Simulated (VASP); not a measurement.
# Si16O (a cell with a defect) in VASP: notebook, part 2 of 2

VASP 6.6.1. Earlier steps stand in the parts before.

### Step 3. Single point, LDA, collinear spin, zero start

File INCAR:

```
SYSTEM = Si16O
PREC = Accurate ; ENCUT = 520
EDIFF = 1E-6 ; ISMEAR = -1
SIGMA = 0.05 ; LREAL = Auto
LASPH = .True. ; NELM = 150
ALGO = Normal ; ISIF = 2
LWAVE = .False. ; LCHARG = .True.
ISPIN = 2 ; MAGMOM = 0 0 0 0 0 0 0 0 0 0 0 0 0 0 0 0 0
LORBIT = 11 ; GGA = CA
LELF = .True. ; LVHAR = .True.
NBANDS = 53
```

File KPOINTS:

```
Automatic mesh
0
Gamma
  2 2 2
  0 0 0
```

File POSCAR:

```
Si16O
1.0
    0.0000000000      5.4300000000      5.4300000000
    5.4300000000      0.0000000000      5.4300000000
    5.4300000000      5.4300000000      0.0000000000
Si O
16 1
Direct
   -0.0119889503      0.0057274401     -0.0125598527
    0.0851197053      0.1486740331      0.1348802947
    0.0506353591     -0.0163075506      0.4930478821
    0.1522007366      0.1426611418      0.6003038674
   -0.0170626151      0.5198802947      0.0182228361
    0.1194567219      0.6352762431      0.1523296501
   -0.0244198895      0.5069797422      0.5132412523
    0.0977348066      0.6293186004      0.6519152855
    0.4647329650     -0.0264640884      0.0847882136
    0.6189410681      0.1421454880      0.1077255985
    0.5291344383     -0.0107366483      0.4739963168
    0.6868876611      0.0788029466      0.5892817680
    0.5078268877      0.5266850829      0.0008839779
    0.6093462247      0.6036003683      0.1919060773
    0.4777716390      0.4575138122      0.5454696133
    0.5818968692      0.6165377532      0.6416390424
    0.5922283610      0.9635359116      0.8469429098
```

Potentials or basis: VASP PAW LDA potentials, release 64 (Si, O).

Launch:

```bash
$ cat potpaw_LDA.64/Si/POTCAR potpaw_LDA.64/O/POTCAR > POTCAR
$ mpirun -np 1 vasp_std > vasp.out
```

OUTCAR:

```text
SYSTEM = Si16O
   PREC = Accurate
   ENCUT = 520
   EDIFF = 1E-6
   ISMEAR = -1
   LREAL = Auto
   LASPH = .True.
   NELM = 150
   ISIF = 2
   ISPIN = 2
   LORBIT = 11
   GGA = CA

 ion  position               nearest neighbor table
   1  0.988  0.006  0.987-  10 2.32   6 2.35   2 2.44   4 2.45
   2  0.085  0.149  0.135-   3 2.32   5 2.34   9 2.44   1 2.44
   3  0.051  0.984  0.493-   8 2.27  12 2.31   2 2.32   4 2.32
   4  0.152  0.143  0.600-   7 2.31   3 2.32  11 2.37   1 2.45
   5  0.983  0.520  0.018-   8 2.30   2 2.34  14 2.37   6 2.42
   6  0.119  0.635  0.152-   7 2.27   1 2.35   5 2.42  13 2.44
   7  0.976  0.507  0.513-   6 2.27   4 2.31   8 2.40  16 2.47
   8  0.098  0.629  0.652-   3 2.27   5 2.30  15 2.40   7 2.40
   9  0.465  0.974  0.085-  17 1.61  10 2.25  14 2.32   2 2.44  12 3.14
  10  0.619  0.142  0.108-   9 2.25  11 2.31   1 2.32  13 2.42
  11  0.529  0.989  0.474-  12 2.29  10 2.31   4 2.37  16 2.39
  12  0.687  0.079  0.589-  17 1.64  11 2.29   3 2.31  15 2.46   9 3.14
  13  0.508  0.527  0.001-  16 2.31  14 2.36  10 2.42   6 2.44
  14  0.609  0.604  0.192-  15 2.24   9 2.32  13 2.36   5 2.37
  15  0.478  0.458  0.545-  14 2.24  16 2.27   8 2.40  12 2.46
  16  0.582  0.617  0.642-  15 2.27  13 2.31  11 2.39   7 2.47
  17  0.592  0.964  0.847-   9 1.61  12 1.64

[... 1037 lines left out ...]
  energy-cutoff  :      520.00
  volume of cell :      320.21
      direct lattice vectors                 reciprocal lattice vectors
     0.000000000  5.430000000  5.430000000    -0.092081031  0.092081031  0.092081031
     5.430000000  0.000000000  5.430000000     0.092081031 -0.092081031  0.092081031
     5.430000000  5.430000000  0.000000000     0.092081031  0.092081031 -0.092081031

 POSITION                                       TOTAL-FORCE (eV/Angst)
 -----------------------------------------------------------------------------------
      5.39290     10.72670      5.39600         0.089620      0.551508      0.905074
      1.53970      1.19460      1.26950        -1.145696      0.233759      0.263962
      8.01870      2.95220      5.61640         0.479213     -0.796516      0.179473
      4.03430      4.08610      1.60110         0.308792      0.846357     -0.738042
      2.92190      5.43630      8.16030         0.755970      0.795708     -0.246113
      4.27670      1.47580      4.09820        -1.127653     -0.777950      0.543921
[... 9 lines left out ...]
      6.83190      6.64380      6.50750        -0.037795      0.765733      1.686296
      9.83090      7.81470      8.44780        -1.675328     -0.513399      0.274568
 -----------------------------------------------------------------------------------
    total drift:                               -0.006423      0.001420      0.006889

  FREE ENERGIE OF THE ION-ELECTRON SYSTEM (eV)
  ---------------------------------------------------
  free  energy   TOTEN  =      -101.0882886041 eV

  energy  without entropy=     -101.0810409022  energy(sigma->0) =     -101.08466475

 total charge

# of ion       s       p       d       tot
------------------------------------------
    1        0.750   0.924   0.000   1.674
    2        0.752   0.947   0.000   1.699
    3        0.751   1.001   0.000   1.752
    4        0.753   0.941   0.000   1.694
    5        0.749   0.948   0.000   1.697
    6        0.750   0.947   0.000   1.697
[... 9 lines left out ...]
   16        0.754   0.942   0.000   1.697
   17        1.556   3.654   0.000   5.210
--------------------------------------------------
tot         13.618  18.907   0.000  32.525

 magnetization (x)

# of ion       s       p       d       tot
------------------------------------------
    1        0.000   0.000   0.000   0.000
    2        0.000  -0.000   0.000  -0.000
    3       -0.000  -0.000   0.000  -0.000
    4       -0.000  -0.000   0.000  -0.000
    5        0.000   0.000   0.000   0.000
    6        0.000  -0.000   0.000   0.000
[... 9 lines left out ...]
   16       -0.000  -0.000   0.000  -0.000
   17       -0.000   0.000   0.000   0.000
--------------------------------------------------
tot          0.000   0.000   0.000   0.000
```

It took 13 min on 1 thread of Intel Xeon 8259CL, shared host; peak memory 0.49 GiB.

What came out:

| Property | Result |
| --- | --- |
| Free energy | -101.0883 eV |
| Pressure | 1.0 GPa |
| Largest force | 1.852 eV/Å |
| Band gap on the k mesh | 0.27 eV |
| Net moment | 0.00 μB per cell |
| Valence electrons inside the program's atomic spheres | Si 1.67, 1.70, 1.75, 1.69, 1.72, 1.74, 1.68, 1.73 (each value once); O 5.21 |

Forces in eV/Å, atoms in the order of the input:
```
Si   0.090  0.552  0.905
Si  -1.146  0.234  0.264
Si   0.479 -0.797  0.179
Si   0.309  0.846 -0.738
Si   0.756  0.796 -0.246
Si  -1.128 -0.778  0.544
Si   0.968 -0.027 -0.271
Si  -1.206  0.251 -0.368
Si   0.709 -0.995 -0.764
Si   0.891  0.021  0.645
Si  -0.033 -0.293 -0.334
Si   1.415 -0.131  0.138
Si   0.350  0.201 -1.449
Si  -0.404 -0.641  0.699
Si  -0.336  0.510 -1.167
Si  -0.038  0.766  1.686
O   -1.675 -0.513  0.275
```

Caveat: the k points lie up to 0.50 Å⁻¹ apart.

### Step 4. Single point, LDA, collinear spin, zero start

File INCAR:

```
  PREC = Accurate
  ENCUT = 520
  EDIFF = 1E-6
  ISMEAR = -1
  SIGMA = 0.05
  LREAL = Auto
  LASPH = True
  NELM = 150
  ALGO = Normal
  ISIF = 2
  LWAVE = False
  LCHARG = False
  ISPIN = 2
  MAGMOM = 0 0 0 0 0 0 0 0 0 0 0 0 0 0 0 0 0
  LORBIT = 11
  NBANDS = 53
```

File KPOINTS:

```
Automatic mesh
0
Gamma
  2 2 2
```

File POSCAR:

```
Si16O
1.0
    0.0000000000      5.4300000000      5.4300000000
    5.4300000000      0.0000000000      5.4300000000
    5.4300000000      5.4300000000      0.0000000000
Si O
16 1
Direct
   -0.0086464088      0.0117955801      0.0191620626
    0.1211049724      0.1556721915      0.1233149171
    0.0296224678     -0.0140976059      0.4961602210
    0.1284530387      0.1289318600      0.6340331492
   -0.0528637201      0.5184438306      0.0372836096
    0.1265745856      0.6219889503      0.1265930018
   -0.0080202578      0.4950000000      0.4971915285
    0.0739594843      0.6183241252      0.6677532228
    0.4845395948     -0.0264917127      0.0429558011
    0.6242725599      0.1318600368      0.1293738490
    0.4937569061      0.0185819521      0.4958195212
    0.6449447514      0.1184069982      0.5950920810
    0.4801289134      0.5195395948      0.0385819521
    0.5893738490      0.6076058932      0.2152854512
    0.4609208103      0.4829834254      0.5818047882
    0.6023664825      0.6287937385      0.6601012891
    0.5282136280      0.9453775322      0.8226335175
```

Launch:

```bash
$ cat potpaw_LDA.64/Si/POTCAR potpaw_LDA.64/O/POTCAR > POTCAR
$ mpirun -np 1 vasp_std > vasp.out
```

Wall time 12 min (1 thread of Intel Xeon 8259CL, shared host); peak memory 0.49 GiB.

It converged, with:

```
Free energy                                           : -101.0241 eV
Pressure                                              : 0.4 GPa
Largest force                                         : 2.062 eV/Å
Band gap on the k mesh                                : 0.22 eV
Net moment                                            : 0.00 μB per cell
Valence electrons inside the program's atomic spheres : Si 1.68, 1.73, 1.69, 1.71, 1.72, 1.70, 1.74, 1.67 (each value once); O 5.12
```

Forces in eV/Å, atoms in the order of the input:
```
Si  -0.903  0.277  0.367
Si  -0.196  0.374 -1.114
Si   0.972 -0.461 -0.404
Si   0.183 -0.020 -0.871
Si  -0.338  0.601  0.823
Si   1.409 -1.098 -0.209
Si   1.200 -0.151 -0.408
Si  -0.805  0.093  0.869
Si   1.351  0.494  0.038
Si  -0.264 -1.217  0.018
Si  -1.725 -0.606 -0.954
Si   0.559  0.594  1.033
Si  -1.643  0.795  0.260
Si   0.196 -0.687 -0.425
Si  -0.135  0.082 -0.934
Si   0.075  0.167  0.895
O    0.064  0.762  1.015
```

Stress tensor (GPa, compression positive):
```
 0.26  1.66 -1.80
 1.66  1.37 -0.47
-1.80 -0.47 -0.39
```

Levels at points of the mesh, in eV from the valence-band top:
Spin up:
```csv
k point,band 33,band 34,band 35,band 36,band 37,band 38
"(0.00, 0.00, 0.00)",-0.49,-0.21,0.00,0.22,0.52,0.64
"(0.50, 0.00, 0.00)",-0.87,-0.77,-0.54,0.90,1.01,1.26
"(0.00, 0.50, 0.00)",-1.02,-0.88,-0.62,0.93,1.05,1.20
"(0.00, 0.00, 0.50)",-0.93,-0.67,-0.35,0.85,1.05,1.07
"(0.50, 0.50, 0.50)",-0.98,-0.77,-0.44,0.95,1.15,1.22
"(0.50, 0.50, 0.00)",-1.35,-1.33,-0.69,0.93,1.09,1.75
"(0.00, 0.50, 0.50)",-1.41,-1.12,-0.83,0.94,1.20,1.83
"(0.50, 0.00, 0.50)",-1.48,-1.09,-1.07,1.08,1.18,1.94
```
Spin down:
| k point | band 33 | band 34 | band 35 | band 36 | band 37 | band 38 |
| --- | --- | --- | --- | --- | --- | --- |
| (0.00, 0.00, 0.00) | -0.49 | -0.21 | 0.00 | 0.22 | 0.52 | 0.64 |
| (0.50, 0.00, 0.00) | -0.87 | -0.77 | -0.54 | 0.90 | 1.01 | 1.26 |
| (0.00, 0.50, 0.00) | -1.02 | -0.88 | -0.62 | 0.93 | 1.05 | 1.20 |
| (0.00, 0.00, 0.50) | -0.93 | -0.67 | -0.35 | 0.85 | 1.05 | 1.07 |
| (0.50, 0.50, 0.50) | -0.98 | -0.77 | -0.44 | 0.95 | 1.15 | 1.22 |
| (0.50, 0.50, 0.00) | -1.35 | -1.33 | -0.69 | 0.93 | 1.09 | 1.75 |
| (0.00, 0.50, 0.50) | -1.41 | -1.12 | -0.83 | 0.94 | 1.20 | 1.83 |
| (0.50, 0.00, 0.50) | -1.48 | -1.09 | -1.07 | 1.08 | 1.18 | 1.94 |

Caveat: the k points lie up to 0.50 Å⁻¹ apart.

### Step 5. Summary

| cell | gap on the mesh (eV) | pressure (GPa) | moment (μB) | largest force (eV/Å) |
| --- | --- | --- | --- | --- |
| as given, atomic positions A | 0.02 | 0.3 | 0.00 | 2.93 |
| as given, atomic positions B | 0.27 | 1.0 | 0.00 | 1.85 |
| as given, atomic positions C | 0.22 | 0.4 | 0.00 | 2.06 |

Alike in all rows: task single point; level LDA; potentials or basis VASP PAW LDA potentials, release 64 (Si, O); spin collinear, zero start; k mesh 2 × 2 × 2; cutoff (eV) 520; smearing fermi-dirac 0.05 eV.

Caveats: all runs use coarse meshes.

Absolute energies hang on the potentials; compare differences alone.
